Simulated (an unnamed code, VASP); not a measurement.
## One calculation of GaN, two programs

```xyz
4
Lattice="3.1800 0.0000 0.0000 -1.5900 2.7540 0.0000 0.0000 0.0000 5.1660" Properties=species:S:1:pos:R:3 pbc="T T T"
Ga    0.0000    1.8360    0.0000
Ga    1.5900    0.9180    2.5830
N     0.0000    1.8360    1.9373
N     1.5900    0.9180    4.5203
```

Alike in both runs: task relaxation of the atoms; functional PBE; k mesh 10 × 10 × 6; occupations fermi-dirac, width 0.02 eV; no spin polarisation.

|  | VASP | unnamed code |
| --- | --- | --- |
| version | VASP 6.6.1 | unnamed code |
| potentials or method | VASP PAW PBE potentials, release 64 (Ga_d, N) | plane-wave PAW, scalar-relativistic |
| plane-wave cutoff (eV) | 520 | 420 |
| valence electrons in the cell | 36 | 36 |

VASP gave:

| Item | Value |
| --- | --- |
| gap on the k mesh at the Fermi level, each at its own relaxed structure (eV) | 1.99 |

Q: What did the unnamed code give for the same quantities?

A: gap on the k mesh at the Fermi level, each at its own relaxed structure (eV): 1.98.

The unnamed code's warnings: stress scf threshold loose.

Time and hardware:

- unnamed code: 25 s of wall time on 1 thread of an Arm Neoverse N1, started by `dft run input.yaml --threads 1 --pin off --max-ram 3072MiB --backend cpu --events-out ev --progress --plain --runs-dir out`.

Each time is that of a single run on a shared host, so it is rough. The unnamed code's time covers its whole relaxation, of 4 steps. The unnamed code was a development build.
